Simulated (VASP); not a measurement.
# Zr2PbO (P4/nmm) in VASP: notebook

Runs on Zr2PbO. Level: PBE. Tasks: single point, relaxation of cell and atoms.

All numbers are computed with VASP 6.6.1; they aren't measurements. Logs are shortened: lines on timing, memory, paths and dates and some standing lists are left out, and cuts for length are marked.

**1. The cell of the first run**

It takes space group P4/nmm (No. 129, tetragonal). The conventional cell has a = 4.234 Å, b = 4.234 Å, c = 8.422 Å, α = 90.00°, β = 90.00°, γ = 90.00°. Within 3.0 Å of Zr (site symmetry -4m2) lie 4 O at 2.24 Å and 4 Zr at 2.99 Å. Within 2.7 Å of Zr (site symmetry 4mm) lie 1 O at 2.02 Å. Within 4.0 Å of Pb (site symmetry 4mm) lie 9 Zr at 3.00 to 3.30 Å and 5 O at 3.25 to 3.50 Å. Within 2.7 Å of O (site symmetry 4mm) lie 5 Zr at 2.02 to 2.24 Å.

The cell was generated, and may not be a known phase.

**2. Single point, PBE**

Contents of INCAR:

```
SYSTEM = Zr2PbO
  PREC = Accurate
  ENCUT = 520
  EDIFF = 1E-6
  ISMEAR = 0
  SIGMA = 0.1
  LREAL = .False.
  LASPH = .True.
  NELM = 80
  ALGO = Normal
  ISIF = 2
  LWAVE = .False.
  LCHARG = .False.
  GGA = PE
  NBANDS = 54
```

Contents of KPOINTS:

```
regular mesh
0
Gamma
  4 4 2
  0 0 0
```

Contents of POSCAR:

```
Zr2PbO
1.0
    4.2341427500      0.0000000000      0.0000000000
    0.0000000000      4.2341427500      0.0000000000
    0.0000000000      0.0000000000      8.4219983100
Zr Pb O
4 2 2
Direct
    0.0000000000      0.0000000000      0.0000000000
    0.5000000000      0.5000000000      0.0000000000
    0.0000000000      0.5000000000      0.6746896500
    0.5000000000      0.0000000000      0.3253103500
    0.0000000000      0.5000000000      0.3004739000
    0.5000000000      0.0000000000      0.6995261000
    0.0000000000      0.5000000000      0.9142350600
    0.5000000000      0.0000000000      0.0857649400
```

Potentials or basis: VASP PAW PBE potentials, release 64 (Zr_sv, Pb_d, O).

The run is started by

```
$ cat potpaw_PBE.64/Zr_sv/POTCAR potpaw_PBE.64/Pb_d/POTCAR potpaw_PBE.64/O/POTCAR > POTCAR
$ mpirun -np 1 vasp_std > vasp.out
```

OUTCAR:

```text
SYSTEM = Zr2PbO
   PREC = Accurate
   ENCUT = 520
   EDIFF = 1E-6
   ISMEAR = 0
   LREAL = .False.
   LASPH = .True.
   NELM = 80
   ISIF = 2
   GGA = PE

 ion  position               nearest neighbor table
   1  0.000  0.000  0.000-   7 2.24   8 2.24   7 2.24   8 2.24   2 2.99   2 2.99   2 2.99   2 2.99
                             5 3.30   6 3.30   5 3.30   6 3.30   4 3.46   4 3.46   3 3.46   3 3.46
   2  0.500  0.500  0.000-   7 2.24   8 2.24   8 2.24   7 2.24   1 2.99   1 2.99   1 2.99   1 2.99
                             5 3.30   5 3.30   6 3.30   6 3.30   3 3.46   4 3.46   3 3.46   4 3.46
   3  0.000  0.500  0.675-   7 2.02   6 3.00   6 3.00   6 3.00   6 3.00   5 3.15   2 3.46   2 3.46
                             1 3.46   1 3.46
   4  0.500  0.000  0.325-   8 2.02   5 3.00   5 3.00   5 3.00   5 3.00   6 3.15   2 3.46   1 3.46
                             1 3.46   2 3.46
   5  0.000  0.500  0.300-   4 3.00   4 3.00   4 3.00   4 3.00   3 3.15   1 3.30   2 3.30   2 3.30
                             1 3.30
   6  0.500  0.000  0.700-   3 3.00   3 3.00   3 3.00   3 3.00   4 3.15   1 3.30   1 3.30   2 3.30
                             2 3.30
   7  0.000  0.500  0.914-   3 2.02   2 2.24   1 2.24   1 2.24   2 2.24
   8  0.500  0.000  0.086-   4 2.02   2 2.24   1 2.24   2 2.24   1 2.24

  LATTYP: Found a simple tetragonal cell.
 ALAT       =     4.2341427500
 C/A-ratio  =     1.9890681083

  Lattice vectors:

 A1 = (   4.2341427500,   0.0000000000,   0.0000000000)
 A2 = (   0.0000000000,   4.2341427500,   0.0000000000)
 A3 = (   0.0000000000,   0.0000000000,   8.4219983100)

Analysis of symmetry for initial positions (statically):
=====================================================================
 Subroutine PRICEL returns:
 Original cell was already a primitive cell.

 Routine SETGRP: Setting up the symmetry group for a
 simple tetragonal supercell.

 Subroutine GETGRP returns: Found 16 space group operations
 (whereof  8 operations were pure point group operations)
 out of a pool of 16 trial point group operations.

The static configuration has the point symmetry D_2d.
 The point group associated with its full space group is D_4h.

Analysis of symmetry for dynamics (positions and initial velocities):
=====================================================================
 Subroutine PRICEL returns:
 Original cell was already a primitive cell.

 Routine SETGRP: Setting up the symmetry group for a
 simple tetragonal supercell.

 Subroutine GETGRP returns: Found 16 space group operations
 (whereof  8 operations were pure point group operations)
 out of a pool of 16 trial point group operations.

The dynamic configuration has the point symmetry D_2d.
 The point group associated with its full space group is D_4h.

 Subroutine INISYM returns: Found 16 space group operations
 (whereof  8 operations are pure point group operations),
 and found     1 'primitive' translations

----------------------------------------------------------------------------------------

                                     Primitive cell

  volume of cell :     150.9893

  direct lattice vectors                    reciprocal lattice vectors
     4.234142750  0.000000000  0.000000000     0.236175316  0.000000000  0.000000000
     0.000000000  4.234142750  0.000000000     0.000000000  0.236175316  0.000000000
     0.000000000  0.000000000  8.421998310     0.000000000  0.000000000  0.118736666

  length of vectors
     4.234142750  4.234142750  8.421998310     0.236175316  0.236175316  0.118736666

  position of ions in fractional coordinates (direct lattice)
     0.000000000  0.000000000  0.000000000
     0.500000000  0.500000000  0.000000000
     0.000000000  0.500000000  0.674689650
     0.500000000  0.000000000  0.325310350
     0.000000000  0.500000000  0.300473900
     0.500000000  0.000000000  0.699526100
     0.000000000  0.500000000  0.914235060
     0.500000000  0.000000000  0.085764940

  ion indices of the primitive-cell ions
   primitive index   ion index
                 1           1
                 2           2
                 3           3
                 4           4
                 5           5
                 6           6
                 7           7
                 8           8

----------------------------------------------------------------------------------------

 KPOINTS: regular mesh

Automatic generation of k-mesh.
 Grid dimensions read from file:
 generate k-points for:    4    4    2

 Generating k-lattice:

  Cartesian coordinates                     Fractional coordinates (reciprocal lattice)
     0.059043829  0.000000000  0.000000000     0.250000000  0.000000000  0.000000000
     0.000000000  0.059043829  0.000000000     0.000000000  0.250000000  0.000000000
     0.000000000  0.000000000  0.059368333     0.000000000  0.000000000  0.500000000

  Length of vectors
     0.059043829  0.059043829  0.059368333

  Shift w.r.t. Gamma in fractional coordinates (k-lattice)
     0.000000000  0.000000000  0.000000000

 Subroutine IBZKPT returns following result:
 ===========================================

 Found     12 irreducible k-points:

 Following reciprocal coordinates:
            Coordinates               Weight
  0.000000  0.000000  0.000000      1.000000
  0.250000  0.000000  0.000000      4.000000
  0.500000  0.000000  0.000000      2.000000
  0.250000  0.250000  0.000000      4.000000
  0.500000  0.250000  0.000000      4.000000
  0.500000  0.500000  0.000000      1.000000
  0.000000  0.000000  0.500000      1.000000
  0.250000  0.000000  0.500000      4.000000
  0.500000  0.000000  0.500000      2.000000
  0.250000  0.250000  0.500000      4.000000
  0.500000  0.250000  0.500000      4.000000
  0.500000  0.500000  0.500000      1.000000
   k-points           NKPTS =     12   k-points in BZ     NKDIM =     12   number of bands    NBANDS=     54
   number of dos      NEDOS =    301   number of ions     NIONS =      8
   total plane-waves  NPLWV =  65536
   dimension x,y,z NGX =    32 NGY =   32 NGZ =   64
   dimension x,y,z NGXF=    64 NGYF=   64 NGZF=  128
   ions per type =               4   2   2
   NGX,Y,Z   is equivalent  to a cutoff of  12.56, 12.56, 12.63 a.u.
   NGXF,Y,Z  is equivalent  to a cutoff of  25.13, 25.13, 25.27 a.u.
 SYSTEM =  Zr2PbO
   PREC   = accura    normal or accurate (medium, high low for compatibility)
   ISTART =      0    job   : 0-new  1-cont  2-samecut
   ICHARG =      2    charge: 1-file 2-atom 10-const
   ISPIN  =      1    spin polarized calculation?
   LNONCOLLINEAR =      F non collinear calculations
   LSORBIT =      F    spin-orbit coupling
   LASPH  =      T    aspherical Exc in radial PAW
   ENCUT  =  520.0 eV  38.22 Ry    6.18 a.u.   7.87  7.87 15.66*2*pi/ulx,y,z
   NELM   =     80;   NELMIN=  2; NELMDL= -5     # of ELM steps
   EDIFF  = 0.1E-05   stopping-criterion for ELM
   LREAL  =      F    real-space projection
   EDIFFG = 0.1E-04   stopping-criterion for IOM
   NSW    =      0    number of steps for IOM
   IBRION =     -1    ionic relax: 0-MD 1-quasi-New 2-CG
   NFREE  =      0    steps in history (QN), initial steepest desc. (CG)
   ISIF   =      2    stress and relaxation
   ISYM   =      2    0-nonsym 1-usesym 2-fastsym
   POTIM  = 0.5000    time-step for ionic-motion
   TEBEG  =    0.0;   TEEND  =   0.0 temperature during run
   PSTRESS=    0.0 pullay stress
   NELECT =      88.0000    total number of electrons
   NUPDOWN=      -1.0000    fix difference up-down
   EMIN   =  10.00;   EMAX   =-10.00  energy-range for DOS
   EFERMI =   0.00;   METHOD = LEGACY
   ISMEAR =     0;   SIGMA  =   0.10  broadening in eV -4-tet -1-fermi 0-gaus
   EFERMI_NEDOS =   21; number of points for ismear=-14 and -15
   IALGO  =     38    algorithm
   IMIX   =      4    mixing-type and parameters
     AMIX     =   0.40;   BMIX     =  1.00
     AMIX_MAG =   1.60;   BMIX_MAG =  1.00
  volume/ion in A,a.u.               =      18.87       127.37
  Fermi-wavevector in a.u.,A,eV,Ry     =   1.367478  2.584159 25.442840  1.869996
  Thomas-Fermi vector in A             =   2.493527
   LORBIT       =      0    0 simple, 1 ext, 2 COOP (PROOUT), +10 PAW based schemes
   GGA     = PE    functional components
   LHFCALC =     F    Hartree Fock is set to
   AEXX    =    0.0000 exact exchange contribution
   IVDW    =     0    specifies the selected vdW correction
   LEPSILON=     F    determine dielectric tensor
   LRPA    =     F    only Hartree local field effects (RPA)
 non-spin polarized calculation
 Gauss-broadening in eV      SIGMA  =   0.10
  energy-cutoff  :      520.00
  volume of cell :      150.99
 maximum number of plane-waves:      4088
 NGX is ok and might be reduce to    32
   NGX = 15   NGY = 15   NGZ = 31

 number of electron      87.9999998 magnetization

 Free energy of the ion-electron system (eV)
  ---------------------------------------------------
  ext. energy  EPLUGINS =         0.00000000
  ---------------------------------------------------
  free energy    TOTEN  =       -60.67139300 eV

  energy without entropy =      -60.65313554  energy(sigma->0) =      -60.66226427

 E-fermi :  10.0330     XC(G=0): -11.2903

 val. band max:       10.0208281026   @ k =   0.2500   0.0000   0.0000
 cond. band min:      10.0581543609   @ k =   0.5000   0.0000   0.0000
 fundamental gap:      0.0373262583
 Fermi energy:        10.0330358784

 k-point     1 :       0.0000    0.0000    0.0000
  band No.  band energies     occupation
      1     -40.0053      2.00000
      2     -39.9686      2.00000
      3     -39.9530      2.00000
      4     -39.7604      2.00000
      5     -18.6022      2.00000
      6     -18.5038      2.00000
[... 46 lines left out ...]
     53      11.8788      0.00000
     54      12.4968      0.00000

 k-point     2 :       0.2500    0.0000    0.0000
  band No.  band energies     occupation
      1     -39.9844      2.00000
      2     -39.9684      2.00000
      3     -39.9389      2.00000
      4     -39.7928      2.00000
      5     -18.6965      2.00000
      6     -18.4637      2.00000
[... 562 lines left out ...]
 k-point    12 :       0.5000    0.5000    0.5000
  band No.  band energies     occupation
      1     -39.9676      2.00000
      2     -39.9676      2.00000
      3     -39.8692      2.00000
      4     -39.8692      2.00000
      5     -19.1033      2.00000
      6     -19.1033      2.00000
[... 46 lines left out ...]
     53      12.3215      0.00000
     54      12.3216      0.00000

------------------------ aborting loop because EDIFF is reached ----------------------------------------

  FORCE on cell =-STRESS in cart. coord.  units (eV):
  Direction    XX          YY          ZZ          XY          YZ          ZX
  --------------------------------------------------------------------------------------
  -------------------------------------------------------------------------------------
  Total        5.2950359      5.2950359      4.9877771      0.0000000      0.0000000      0.0000000
  in kB       56.1866770     56.1866770     52.9262929      0.0000000      0.0000000      0.0000000
  external PRESSURE =      55.0998823 kB  Pullay stress =       0.0000000 kB

 VOLUME and BASIS-vectors are now :
 -----------------------------------------------------------------------------
  energy-cutoff  :      520.00
  volume of cell :      150.99
      direct lattice vectors                 reciprocal lattice vectors
     4.234142750  0.000000000  0.000000000     0.236175316  0.000000000  0.000000000
     0.000000000  4.234142750  0.000000000     0.000000000  0.236175316  0.000000000
     0.000000000  0.000000000  8.421998310     0.000000000  0.000000000  0.118736666

 POSITION                                       TOTAL-FORCE (eV/Angst)
 -----------------------------------------------------------------------------------
      0.00000      0.00000      0.00000         0.000000     -0.000000      0.000000
      2.11707      2.11707      0.00000         0.000000      0.000000      0.000000
      0.00000      2.11707      5.68224         0.000000      0.000000     -2.235633
      2.11707      0.00000      2.73976         0.000000      0.000000      2.235633
      0.00000      2.11707      2.53059         0.000000     -0.000000      0.341140
      2.11707      0.00000      5.89141         0.000000      0.000000     -0.341140
      0.00000      2.11707      7.69969         0.000000      0.000000      2.192877
      2.11707      0.00000      0.72231        -0.000000     -0.000000     -2.192877
 -----------------------------------------------------------------------------------
    total drift:                                0.000000     -0.000000      0.000000

  FREE ENERGIE OF THE ION-ELECTRON SYSTEM (eV)
  ---------------------------------------------------
  free  energy   TOTEN  =       -60.6713929980 eV

  energy  without entropy=      -60.6531355449  energy(sigma->0) =      -60.66226427
```

Run time: 54 s. Hardware: 1 thread of Intel Xeon 6975P-C (Granite Rapids), shared host; peak memory 0.28 GiB.

Results:

* Free energy: -60.6714 eV
* Pressure: 5.5 GPa
* Largest force: 2.236 eV/Å
* Band gap on the k mesh: zero (bands 44 and 45 overlap by 0.36 eV)

Forces on the atoms (eV/Å):
```
Zr   0.000  0.000  0.000
Zr   0.000  0.000  0.000
Zr   0.000  0.000 -2.236
Zr   0.000  0.000  2.236
Pb   0.000  0.000  0.341
Pb   0.000  0.000 -0.341
O    0.000  0.000  2.193
O    0.000  0.000 -2.193
```

Stress tensor (GPa, compression positive):
```
5.62 0.00 0.00
0.00 5.62 0.00
0.00 0.00 5.29
```

Levels at points of the mesh, in eV from the Fermi level:
```tsv
k point	band 41	band 42	band 43	band 44	band 45	band 46	band 47	band 48
(0.00, 0.00, 0.00)	-0.42	-0.42	-0.17	-0.17	-0.16	0.71	0.73	0.73
(0.50, 0.00, 0.00)	-2.44	-2.44	0.03	0.03	0.19	0.19	1.10	1.10
(0.50, 0.50, 0.00)	-2.02	-2.02	-1.45	-1.45	1.01	1.01	1.07	1.07
(0.00, 0.00, 0.50)	-1.30	-0.59	-0.59	0.21	0.21	0.40	0.40	0.62
(0.50, 0.00, 0.50)	-2.42	-2.42	-0.15	-0.15	0.39	0.39	0.91	0.91
(0.50, 0.50, 0.50)	-2.58	-2.58	-0.86	-0.86	0.36	0.36	1.13	1.13
```

Caveat: the k points lie up to 0.37 Å⁻¹ apart; spin-orbit coupling is left out, which moves the levels of the heavy elements; forces of over 1 eV/Å act on the atoms, so gaps and moduli don't describe the material at rest.

[end of part 1 of 3]

The gap in the log of VASP goes by the Fermi energy; the results here count the filled bands.